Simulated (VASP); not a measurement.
# AlCu3 (R-3m) in VASP: single point with LDA

Aim: the single point of AlCu3 with LDA.

All numbers are computed with VASP 6.6.1; they aren't measurements. Logs are shortened: lines on timing, memory, paths and dates and some standing lists are left out, and cuts for length are marked.

### 1 The cell of the first run

The structure is trigonal, space group R-3m (No. 166). The conventional cell has a = 4.103 Å, b = 4.103 Å, c = 8.378 Å, α = 90.00°, β = 90.00°, γ = 120.00°. Al (site symmetry -3m) has 14 Cu at 2.09 to 2.75 Å within 2.8 Å. Within 2.8 Å of Cu (site symmetry -3m) lie 8 Cu at 2.09 to 2.47 Å and 6 Al at 2.75 Å. Within 2.8 Å of Cu (site symmetry 3m) lie 4 Al at 2.09 to 2.47 Å and 10 Cu at 2.09 to 2.75 Å.

### 2 Single point, LDA (10.18 Å³/atom)

INCAR reads:

```
SYSTEM = AlCu3
  ALGO = Fast
  EDIFF = 1E-6
  ENCUT = 520
  GGA = CA
  ISIF = 2
  ISMEAR = 0
  LASPH = .True.
  LCHARG = .False.
  LREAL = .False.
  LWAVE = .False.
  NBANDS = 26
  NELM = 80
  PREC = Accurate
  SIGMA = 0.15
```

KPOINTS reads:

```
k-points
0
Gamma
  14 14 14
  0 0 0
```

POSCAR reads:

```
AlCu3
1.0
   -0.3218507540      2.5794481104      2.5794481104
    2.5794481104     -0.3218507540      2.5794481104
    2.5794481104      2.5794481104     -0.3218507540
Al Cu
1 3
Direct
    0.0000000000      0.0000000000      0.0000000000
    0.5000000000      0.5000000000      0.5000000000
    0.2500000000      0.2500000000      0.2500000000
    0.7500000000      0.7500000000      0.7500000000
```

Potentials or basis: VASP PAW LDA potentials, release 64 (Al, Cu).

Launch:

```
> cat potpaw_LDA.64/Al/POTCAR potpaw_LDA.64/Cu/POTCAR > POTCAR
> mpirun -np 1 vasp_std > vasp.out
```

OUTCAR:

```text
SYSTEM = AlCu3
   EDIFF = 1E-6
   ENCUT = 520
   GGA = CA
   ISIF = 2
   ISMEAR = 0
   LASPH = .True.
   LREAL = .False.
   NELM = 80
   PREC = Accurate

 ion  position               nearest neighbor table
   1  0.000  0.000  0.000-   3 2.09   4 2.09   4 2.47   4 2.47   4 2.47   3 2.47   3 2.47   3 2.47
                             2 2.75   2 2.75   2 2.75   2 2.75   2 2.75   2 2.75
   2  0.500  0.500  0.500-   3 2.09   4 2.09   3 2.47   3 2.47   3 2.47   4 2.47   4 2.47   4 2.47
                             1 2.75   1 2.75   1 2.75   1 2.75   1 2.75   1 2.75
   3  0.250  0.250  0.250-   1 2.09   2 2.09   1 2.47   1 2.47   1 2.47   2 2.47   2 2.47   2 2.47
                             4 2.75   4 2.75   4 2.75   4 2.75   4 2.75   4 2.75
   4  0.750  0.750  0.750-   1 2.09   2 2.09   2 2.47   2 2.47   2 2.47   1 2.47   1 2.47   1 2.47
                             3 2.75   3 2.75   3 2.75   3 2.75   3 2.75   3 2.75

  LATTYP: Found a trigonal (rhomboedric) cell.
 ALAT       =     3.6620613070
 COS(alpha) =     0.3723266135

  Lattice vectors:

 A1 = (  -0.3218507540,   2.5794481104,   2.5794481104)
 A2 = (   2.5794481104,  -0.3218507540,   2.5794481104)
 A3 = (   2.5794481104,   2.5794481104,  -0.3218507540)

Analysis of symmetry for initial positions (statically):
=====================================================================
 Subroutine PRICEL returns:
 Original cell was already a primitive cell.

 Routine SETGRP: Setting up the symmetry group for a
 trigonal (rhombohedral) supercell.

 Subroutine GETGRP returns: Found 12 space group operations
 (whereof 12 operations were pure point group operations)
 out of a pool of 12 trial point group operations.

The static configuration has the point symmetry D_3d.

Analysis of symmetry for dynamics (positions and initial velocities):
=====================================================================
 Subroutine PRICEL returns:
 Original cell was already a primitive cell.

 Routine SETGRP: Setting up the symmetry group for a
 trigonal (rhombohedral) supercell.

 Subroutine GETGRP returns: Found 12 space group operations
 (whereof 12 operations were pure point group operations)
 out of a pool of 12 trial point group operations.

The dynamic configuration has the point symmetry D_3d.

 Subroutine INISYM returns: Found 12 space group operations
 (whereof 12 operations are pure point group operations),
 and found     1 'primitive' translations

----------------------------------------------------------------------------------------

                                     Primitive cell

  volume of cell :      40.7160

  direct lattice vectors                    reciprocal lattice vectors
    -0.321850754  2.579448110  2.579448110    -0.160869551  0.183803661  0.183803661
     2.579448110 -0.321850754  2.579448110     0.183803661 -0.160869551  0.183803661
     2.579448110  2.579448110 -0.321850754     0.183803661  0.183803661 -0.160869551

  length of vectors
     3.662061307  3.662061307  3.662061307     0.305690341  0.305690341  0.305690341

  position of ions in fractional coordinates (direct lattice)
     0.000000000  0.000000000  0.000000000
     0.500000000  0.500000000  0.500000000
     0.250000000  0.250000000  0.250000000
     0.750000000  0.750000000  0.750000000

  ion indices of the primitive-cell ions
   primitive index   ion index
                 1           1
                 2           2
                 3           3
                 4           4

----------------------------------------------------------------------------------------

 KPOINTS: k-points

Automatic generation of k-mesh.
 Grid dimensions read from file:
 generate k-points for:   14   14   14

 Generating k-lattice:

  Cartesian coordinates                     Fractional coordinates (reciprocal lattice)
    -0.011490682  0.013128833  0.013128833     0.071428571  0.000000000 -0.000000000
     0.013128833 -0.011490682  0.013128833     0.000000000  0.071428571 -0.000000000
     0.013128833  0.013128833 -0.011490682    -0.000000000 -0.000000000  0.071428571

  Length of vectors
     0.021835024  0.021835024  0.021835024

  Shift w.r.t. Gamma in fractional coordinates (k-lattice)
     0.000000000  0.000000000  0.000000000

 Subroutine IBZKPT returns following result:
 ===========================================

 Found    288 irreducible k-points:

 Following reciprocal coordinates:
            Coordinates               Weight
  0.000000  0.000000  0.000000      1.000000
  0.071429  0.000000 -0.000000      6.000000
  0.142857  0.000000 -0.000000      6.000000
  0.214286  0.000000 -0.000000      6.000000
  0.285714  0.000000  0.000000      6.000000
  0.357143  0.000000  0.000000      6.000000
[... 16 lines left out ...]
  0.214286  0.142857  0.000000     12.000000
  0.285714  0.142857 -0.000000     12.000000
 [... further k-points ...]
   k-points           NKPTS =    288   k-points in BZ     NKDIM =    288   number of bands    NBANDS=     26
   number of dos      NEDOS =    301   number of ions     NIONS =      4
   total plane-waves  NPLWV =  21952
   dimension x,y,z NGX =    28 NGY =   28 NGZ =   28
   dimension x,y,z NGXF=    56 NGYF=   56 NGZF=   56
   ions per type =               1   3
   NGX,Y,Z   is equivalent  to a cutoff of  12.71, 12.71, 12.71 a.u.
   NGXF,Y,Z  is equivalent  to a cutoff of  25.42, 25.42, 25.42 a.u.
 SYSTEM =  AlCu3
   PREC   = accura    normal or accurate (medium, high low for compatibility)
   ISTART =      0    job   : 0-new  1-cont  2-samecut
   ICHARG =      2    charge: 1-file 2-atom 10-const
   ISPIN  =      1    spin polarized calculation?
   LNONCOLLINEAR =      F non collinear calculations
   LSORBIT =      F    spin-orbit coupling
   LASPH  =      T    aspherical Exc in radial PAW
   ENCUT  =  520.0 eV  38.22 Ry    6.18 a.u.   6.81  6.81  6.81*2*pi/ulx,y,z
   NELM   =     80;   NELMIN=  2; NELMDL= -5     # of ELM steps
   EDIFF  = 0.1E-05   stopping-criterion for ELM
   LREAL  =      F    real-space projection
   EDIFFG = 0.1E-04   stopping-criterion for IOM
   NSW    =      0    number of steps for IOM
   IBRION =     -1    ionic relax: 0-MD 1-quasi-New 2-CG
   NFREE  =      0    steps in history (QN), initial steepest desc. (CG)
   ISIF   =      2    stress and relaxation
   ISYM   =      2    0-nonsym 1-usesym 2-fastsym
   POTIM  = 0.5000    time-step for ionic-motion
   TEBEG  =    0.0;   TEEND  =   0.0 temperature during run
   PSTRESS=    0.0 pullay stress
   NELECT =      36.0000    total number of electrons
   NUPDOWN=      -1.0000    fix difference up-down
   EMIN   =  10.00;   EMAX   =-10.00  energy-range for DOS
   EFERMI =   0.00;   METHOD = LEGACY
   ISMEAR =     0;   SIGMA  =   0.15  broadening in eV -4-tet -1-fermi 0-gaus
   EFERMI_NEDOS =   21; number of points for ismear=-14 and -15
   IALGO  =     68    algorithm
   IMIX   =      4    mixing-type and parameters
     AMIX     =   0.40;   BMIX     =  1.00
     AMIX_MAG =   1.60;   BMIX_MAG =  1.00
  volume/ion in A,a.u.               =      10.18        68.69
  Fermi-wavevector in a.u.,A,eV,Ry     =   1.571281  2.969291 33.591766  2.468925
  Thomas-Fermi vector in A             =   2.672889
   LORBIT       =      0    0 simple, 1 ext, 2 COOP (PROOUT), +10 PAW based schemes
   GGA     = CA    functional components
   LHFCALC =     F    Hartree Fock is set to
   AEXX    =    0.0000 exact exchange contribution
   IVDW    =     0    specifies the selected vdW correction
   LEPSILON=     F    determine dielectric tensor
   LRPA    =     F    only Hartree local field effects (RPA)
 non-spin polarized calculation
 RMM-DIIS sequential band-by-band and
 Gauss-broadening in eV      SIGMA  =   0.15
  energy-cutoff  :      520.00
  volume of cell :       40.72
 maximum number of plane-waves:      1118
   NGX = 13   NGY = 13   NGZ = 13

 number of electron      36.0000032 magnetization

 Free energy of the ion-electron system (eV)
  ---------------------------------------------------
  ext. energy  EPLUGINS =         0.00000000
  ---------------------------------------------------
  free energy    TOTEN  =       -17.21072940 eV

  energy without entropy =      -17.19973060  energy(sigma->0) =      -17.20523000

 E-fermi :  10.9475     XC(G=0): -13.5413

 val. band max:       10.9405652236   @ k =   0.2857   0.2857   0.2857
 cond. band min:      10.9550580561   @ k =  -0.3571   0.2143   0.1429
 fundamental gap:      0.0144928324
 Fermi energy:        10.9475228780

 k-point     1 :       0.0000    0.0000    0.0000
  band No.  band energies     occupation
      1      -1.1441      2.00000
      2       4.9017      2.00000
      3       4.9017      2.00000
      4       5.0715      2.00000
      5       5.0715      2.00000
      6       5.2860      2.00000
[... 18 lines left out ...]
     25      18.7730      0.00000
     26      19.6029      0.00000

 k-point     2 :       0.0714    0.0000   -0.0000
  band No.  band energies     occupation
      1      -1.0703      2.00000
      2       4.8695      2.00000
      3       4.9193      2.00000
      4       5.0539      2.00000
      5       5.1270      2.00000
      6       5.2747      2.00000
[... 18 lines left out ...]
     25      18.8239      0.00000
     26      19.5330      0.00000

 k-point     3 :       0.1429    0.0000   -0.0000
  band No.  band energies     occupation
      1      -0.8499      2.00000
      2       4.8236      2.00000
      3       4.9682      2.00000
      4       4.9834      2.00000
      5       5.2400      2.00000
      6       5.2630      2.00000
[... 18 lines left out ...]
     25      19.2528      0.00000
     26      19.6829      0.00000

 k-point     4 :       0.2143    0.0000   -0.0000
  band No.  band energies     occupation
      1      -0.4871      2.00000
      2       4.7932      2.00000
      3       4.7968      2.00000
      4       5.0466      2.00000
      5       5.2825      2.00000
      6       5.3725      2.00000
[... 18 lines left out ...]
     25      19.2443      0.00000
     26      21.2171      0.00000

 k-point     5 :       0.2857    0.0000    0.0000
  band No.  band energies     occupation
      1       0.0103      2.00000
      2       4.4157      2.00000
      3       4.7797      2.00000
      4       5.1249      2.00000
      5       5.3486      2.00000
      6       5.5101      2.00000
[... 18 lines left out ...]
     25      19.2246      0.00000
     26      22.9937      0.00000

 k-point     6 :       0.3571    0.0000    0.0000
  band No.  band energies     occupation
      1       0.6299      2.00000
      2       3.7979      2.00000
      3       4.7777      2.00000
      4       5.1786      2.00000
      5       5.4608      2.00000
      6       5.6427      2.00000
[... 427 lines left out ...]
 k-point    21 :      -0.0714    0.0714    0.0000
  band No.  band energies     occupation
      1      -0.9576      2.00000
      2       4.8668      2.00000
      3       4.8940      2.00000
      4       5.0682      2.00000
      5       5.1568      2.00000
      6       5.3499      2.00000
[... 18 lines left out ...]
     25      19.0895      0.00000
     26      19.8665      0.00000

 k-point    22 :       0.1429    0.1429   -0.0000
  band No.  band energies     occupation
      1      -0.7127      2.00000
      2       4.6500      2.00000
      3       5.0310      2.00000
      4       5.1048      2.00000
      5       5.2307      2.00000
      6       5.2405      2.00000
[... 18 lines left out ...]
     25      19.3388      0.00000
     26      19.5285      0.00000

 k-point    23 :       0.2143    0.1429    0.0000
  band No.  band energies     occupation
      1      -0.4280      2.00000
      2       4.5384      2.00000
      3       5.0088      2.00000
      4       5.1510      2.00000
      5       5.2429      2.00000
      6       5.3734      2.00000
[... 18 lines left out ...]
     25      19.8379      0.00000
     26      20.5754      0.00000

 k-point    24 :       0.2857    0.1429   -0.0000
  band No.  band energies     occupation
      1      -0.0059      2.00000
      2       4.3871      2.00000
      3       4.8961      2.00000
      4       5.2493      2.00000
      5       5.2836      2.00000
      6       5.5121      2.00000
[... 18 lines left out ...]
     25      20.2198      0.00000
     26      22.3322      0.00000

 [... further k-points ...]
[... 5 lines left out ...]
  --------------------------------------------------------------------------------------
  -------------------------------------------------------------------------------------
  Total       10.3861209     10.3861209     10.3861209      8.4288812      8.4288812      8.4288812
  in kB      408.6945546    408.6945546    408.6945546    331.6770421    331.6770421    331.6770421
  external PRESSURE =     408.6945546 kB  Pullay stress =       0.0000000 kB

 VOLUME and BASIS-vectors are now :
 -----------------------------------------------------------------------------
  energy-cutoff  :      520.00
  volume of cell :       40.72
      direct lattice vectors                 reciprocal lattice vectors
    -0.321850754  2.579448110  2.579448110    -0.160869551  0.183803661  0.183803661
     2.579448110 -0.321850754  2.579448110     0.183803661 -0.160869551  0.183803661
     2.579448110  2.579448110 -0.321850754     0.183803661  0.183803661 -0.160869551

 POSITION                                       TOTAL-FORCE (eV/Angst)
 -----------------------------------------------------------------------------------
      0.00000      0.00000      0.00000        -0.000000      0.000000     -0.000000
      2.41852      2.41852      2.41852         0.000000     -0.000000      0.000000
      1.20926      1.20926      1.20926        -0.161672     -0.161672     -0.161672
      3.62778      3.62778      3.62778         0.161672      0.161672      0.161672
 -----------------------------------------------------------------------------------
    total drift:                                0.000000      0.000000      0.000000

  FREE ENERGIE OF THE ION-ELECTRON SYSTEM (eV)
  ---------------------------------------------------
  free  energy   TOTEN  =       -17.2107293971 eV

  energy  without entropy=      -17.1997305969  energy(sigma->0) =      -17.20523000
```

It took 5.5 min on 1 thread of AMD EPYC 7R13 (Zen 3), shared host; peak memory 0.3 GiB.

What came out:

| Item | Value |
| --- | --- |
| Free energy | -17.2107 eV |
| Pressure | 40.9 GPa |
| Largest force | 0.280 eV/Å |
| Band gap on the k mesh | zero (bands 18 and 19 overlap by 5.65 eV) |

Forces in eV/Å, atoms in the order of the input:
```
Al   0.000  0.000  0.000
Cu   0.000  0.000  0.000
Cu  -0.162 -0.162 -0.162
Cu   0.162  0.162  0.162
```

Caveat: the cell stands under pressure.
